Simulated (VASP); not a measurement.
# Ge (Fd-3m) in VASP: elastic constants with LDA

Aim: the elastic constants of Ge with LDA.

All numbers are computed with VASP 6.6.1; they aren't measurements. Logs are shortened: lines on timing, memory, paths and dates and some standing lists are left out, and cuts for length are marked.

## 1. The cell of the first run

The structure is cubic, space group Fd-3m (No. 227). The conventional cell has a = 5.473 Å, b = 5.473 Å, c = 5.473 Å, α = 90.00°, β = 90.00°, γ = 90.00°. Within 3.1 Å of Ge (site symmetry -43m) lie 4 Ge at 2.37 Å.

## 2. Elastic constants, LDA

The input, INCAR:

```
SYSTEM = Ge
PREC = Accurate ; ENCUT = 600
EDIFF = 1E-8 ; ISMEAR = -1
SIGMA = 0.1 ; LREAL = .False.
LASPH = .True. ; NELM = 60
ALGO = Normal ; ISIF = 3
LWAVE = .False. ; LCHARG = .False.
NBANDS = 21 ; IBRION = 6
NFREE = 2 ; POTIM = 0.015
NSW = 1
```

The input, KPOINTS:

```
Automatic mesh
0
Gamma
  14 14 14
  0 0 0
```

The input, POSCAR:

```
Ge
1.0
    0.0000000000      2.7364416485      2.7364416485
    2.7364416485      0.0000000000      2.7364416485
    2.7364416485      2.7364416485      0.0000000000
Ge
2
Direct
    0.5000000000      0.5000000000      0.5000000000
    0.7500000000      0.7500000000      0.7500000000
```

Potentials or basis: VASP PAW LDA potentials, release 64 (Ge_d).

Command:

```console
cat potpaw_LDA.64/Ge_d/POTCAR > POTCAR
mpirun -np 1 vasp_std > vasp.out
```

OUTCAR:

```text
SYSTEM = Ge
   PREC = Accurate
   ENCUT = 600
   EDIFF = 1E-8
   ISMEAR = -1
   LREAL = .False.
   LASPH = .True.
   NELM = 60
   ISIF = 3
   IBRION = 6
   NFREE = 2
   POTIM = 0.015
   NSW = 1

 ion  position               nearest neighbor table
   1  0.500  0.500  0.500-   2 2.37   2 2.37   2 2.37   2 2.37
   2  0.750  0.750  0.750-   1 2.37   1 2.37   1 2.37   1 2.37

  LATTYP: Found a face centered cubic cell.
 ALAT       =     5.4728832970

  Lattice vectors:

 A1 = (   0.0000000000,   2.7364416485,   2.7364416485)
 A2 = (   2.7364416485,   0.0000000000,   2.7364416485)
 A3 = (   2.7364416485,   2.7364416485,   0.0000000000)

Analysis of symmetry for initial positions (statically):
=====================================================================
 Subroutine PRICEL returns:
 Original cell was already a primitive cell.

 Routine SETGRP: Setting up the symmetry group for a
 face centered cubic supercell.

 Subroutine GETGRP returns: Found 48 space group operations
 (whereof 24 operations were pure point group operations)
 out of a pool of 48 trial point group operations.

The static configuration has the point symmetry T_d .
 The point group associated with its full space group is O_h .

Analysis of symmetry for dynamics (positions and initial velocities):
=====================================================================
 Subroutine PRICEL returns:
 Original cell was already a primitive cell.

 Routine SETGRP: Setting up the symmetry group for a
 face centered cubic supercell.

 Subroutine GETGRP returns: Found 48 space group operations
 (whereof 24 operations were pure point group operations)
[... 929 lines left out ...]

  FORCE on cell =-STRESS in cart. coord.  units (eV):
  Direction    XX          YY          ZZ          XY          YZ          ZX
  --------------------------------------------------------------------------------------
  -------------------------------------------------------------------------------------
  Total        1.8529689      1.8565621      1.8565621      0.0000000     -0.1820390      0.0000000
  in kB       72.4419524     72.5824273     72.5824273      0.0000000     -7.1168272      0.0000000
  external PRESSURE =      72.5356024 kB  Pullay stress =       0.0000000 kB
[... 17 lines left out ...]
  FREE ENERGIE OF THE ION-ELECTRON SYSTEM (eV)
  ---------------------------------------------------
  free  energy   TOTEN  =       -10.3165263900 eV

  energy  without entropy=      -10.3148614636  energy(sigma->0) =      -10.31569393

 INTERNAL STRAIN TENSORS FROM STRAINED CELLS
 ============================================

 INTERNAL STRAIN TENSOR FOR ION    1 for displacements in x,y,z  (eV/Angst):
          X           Y           Z          XY          YZ          ZX
  --------------------------------------------------------------------------------
  x     0.00000     0.00000    -0.00000     0.00000    12.13945    -0.00000
  y    -0.00000     0.00000    -0.00000     0.00000     0.00000    12.13950
  z     0.00000     0.00000     0.00000    12.13894     0.00000    -0.00000

 INTERNAL STRAIN TENSORS FROM DISPLACED ATOMS
 ============================================

 INTERNAL STRAIN TENSOR FOR ION    1 for displacements in x,y,z  (eV/Angst):
          X           Y           Z          XY          YZ          ZX
  --------------------------------------------------------------------------------
  x     0.00000    -0.00000    -0.00000     0.00000    12.13458     0.00000
  y     0.00000     0.00000     0.00000     0.00000     0.00000    12.13458
  z     0.00000     0.00000     0.00000    12.13458     0.00000     0.00000

 INTERNAL STRAIN TENSOR FOR ION    2 for displacements in x,y,z  (eV/Angst):
          X           Y           Z          XY          YZ          ZX
  --------------------------------------------------------------------------------
  x     0.00000     0.00000     0.00000     0.00000   -12.13458     0.00000
  y    -0.00000     0.00000    -0.00000     0.00000     0.00000   -12.13458
  z     0.00000     0.00000     0.00000   -12.13458     0.00000     0.00000

 Eigenvectors and eigenvalues of the dynamical matrix
 ----------------------------------------------------

   1 f  =    9.556786 THz    60.047059 2PiTHz  318.780076 cm-1    39.523674 meV
             X         Y         Z           dx          dy          dz
      2.736442  2.736442  2.736442    -0.351092    0.269834    0.551293
      4.104662  4.104662  4.104662     0.351092   -0.269834   -0.551293
[... 11 lines left out ...]
   4 f  =    0.000000 THz     0.000001 2PiTHz    0.000004 cm-1     0.000001 meV
             X         Y         Z           dx          dy          dz
      2.736442  2.736442  2.736442     0.108256    0.686852   -0.128511
      4.104662  4.104662  4.104662     0.108256    0.686852   -0.128511

   5 f/i=    0.000000 THz     0.000001 2PiTHz    0.000005 cm-1     0.000001 meV
             X         Y         Z           dx          dy          dz
      2.736442  2.736442  2.736442    -0.128511   -0.108256   -0.686852
      4.104662  4.104662  4.104662    -0.128511   -0.108256   -0.686852

   6 f/i=    0.000000 THz     0.000001 2PiTHz    0.000006 cm-1     0.000001 meV
             X         Y         Z           dx          dy          dz
      2.736442  2.736442  2.736442    -0.686852    0.128511    0.108256
      4.104662  4.104662  4.104662    -0.686852    0.128511    0.108256

--------------------------------------------------------------------------------------------------------

 ELASTIC MODULI CONTR FROM IONIC RELAXATION (kBar)
 Direction    XX          YY          ZZ          XY          YZ          ZX
 --------------------------------------------------------------------------------
 XX          -0.0000      0.0000     -0.0000      0.0000      0.0000     -0.0000
 YY           0.0000     -0.0000     -0.0000      0.0000      0.0000      0.0000
 ZZ          -0.0000     -0.0000     -0.0000      0.0000      0.0000     -0.0000
 XY           0.0000      0.0000      0.0000   -424.3095      0.0000      0.0000
 YZ           0.0000      0.0000      0.0000      0.0000   -424.3095      0.0000
 ZX          -0.0000      0.0000     -0.0000      0.0000      0.0000   -424.3095
 --------------------------------------------------------------------------------

 TOTAL ELASTIC MODULI (kBar)
 Direction    XX          YY          ZZ          XY          YZ          ZX
 --------------------------------------------------------------------------------
 XX        1477.6463    723.8601    723.8601     -0.0000      0.0000     -0.0000
 YY         723.8601   1477.6463    723.8601     -0.0000      0.0000     -0.0000
 ZZ         723.8601    723.8601   1477.6463      0.0000      0.0000     -0.0000
 XY          -0.0000     -0.0000      0.0000    690.2816     -0.0000     -0.0000
 YZ           0.0000      0.0000      0.0000     -0.0000    690.2816     -0.0000
 ZX          -0.0000     -0.0000     -0.0000     -0.0000     -0.0000    690.2816
 --------------------------------------------------------------------------------
```

OSZICAR:

```text
N       E                     dE             d eps       ncg     rms          rms(c)
DAV:   1     0.199684703170E+03    0.19968E+03   -0.15720E+04  4926   0.404E+03
DAV:   2     0.184096951655E+02   -0.18128E+03   -0.17500E+03  4378   0.658E+02
DAV:   3    -0.959967483169E+01   -0.28009E+02   -0.27780E+02  5023   0.149E+02
DAV:   4    -0.105261566489E+02   -0.92648E+00   -0.92598E+00  4956   0.317E+01
[... 173 lines left out ...]
DAV:   3    -0.103165293137E+02    0.62247E-04   -0.64567E-04 27320   0.281E-01    0.131E-02
DAV:   4    -0.103165269545E+02    0.23592E-05   -0.28126E-05 21997   0.540E-02    0.433E-03
DAV:   5    -0.103165264192E+02    0.53532E-06   -0.23553E-06 24894   0.210E-02    0.101E-03
DAV:   6    -0.103165263954E+02    0.23766E-07   -0.28164E-07 20738   0.664E-03    0.308E-04
DAV:   7    -0.103165263900E+02    0.54570E-08   -0.23133E-08 17494   0.158E-03
  15 F= -.10316526E+02 E0= -.10315694E+02  d E =-.166493E-02
```

stdout:

```text
POSCAR found type information on POSCAR Ge
 POSCAR found :  1 types and       2 ions
 scaLAPACK will be used
 LDA part: xc-table for (Slater(with rela. corr.)+CA(PZ))
 , standard interpolation
 POSCAR, INCAR and KPOINTS ok, starting setup
 FFT: planning ... GRIDC
 FFT: planning ... GRID_SOFT
 FFT: planning ... GRID
 WAVECAR not read
 entering main loop
 Found     1 degrees of freedom:
 Adding 6 more for cell shape distortion
 Finite differences POTIM= 0.01500 DOF=   7
 bond charge predicted
 Finite differences progress:
 bond charge predicted
 Finite differences progress:
 bond charge predicted
 Finite differences progress:
 bond charge predicted
 Finite differences progress:
 bond charge predicted
 Finite differences progress:
 bond charge predicted
 Finite differences progress:
 bond charge predicted
 Finite differences progress:
 bond charge predicted
 Finite differences progress:
 bond charge predicted
 Finite differences progress:
 bond charge predicted
 Finite differences progress:
 bond charge predicted
 Finite differences progress:
 bond charge predicted
 Finite differences progress:
 bond charge predicted
 Finite differences progress:
 bond charge predicted
 Finite differences progress:
```

Wall time 1.6 h (1 thread of Oxide Virtual Turin-like, shared host); peak memory 0.99 GiB.

What came out:

* Elastic constants C11, C12, C44: 155, 80, 69 GPa
* Voigt bulk modulus: 105 GPa
* Highest phonon frequency at Γ: 319 cm⁻¹

Phonon frequencies in cm⁻¹ (negative: imaginary):
```csv
q point,frequencies
"(0.000, 0.000, 0.000)",0 0 0 319 319 319
```

Elastic tensor in Voigt notation (GPa, in the Cartesian axes of the cell as first typed):
```
155  80  80   0   0   0
 80 155  80   0   0   0
 80  80 155   0   0   0
  0   0   0  69   0   0
  0   0   0   0  69   0
  0   0   0   0   0  69
```

Clamped-ion elastic tensor (GPa):
```
155  80  80   0   0   0
 80 155  80   0   0   0
 80  80 155   0   0   0
  0   0   0 111   0   0
  0   0   0   0 111   0
  0   0   0   0   0 111
```

On the elastic constants: the cell is under a pressure of 7.3 GPa, the mean of the first three numbers on the first "in kB" line of OUTCAR. That line isn't among those quoted here. VASP's IBRION = 6 tables leave the pressure out of the nine constants of the upper-left block (C11, C12, …, C33). This is a convention, and it matters only for a stressed cell: the moduli and the test of stability need the slopes of stress against strain, which include it. So 7.3 GPa was added to those nine, and the others, such as C44, are unchanged. That makes C11 155 GPa in place of 148, and the Voigt bulk modulus 105 GPa in place of 98. The table in the OUTCAR excerpt is as VASP printed it.

Caveat: the cell is under stress, which shifts elastic constants.
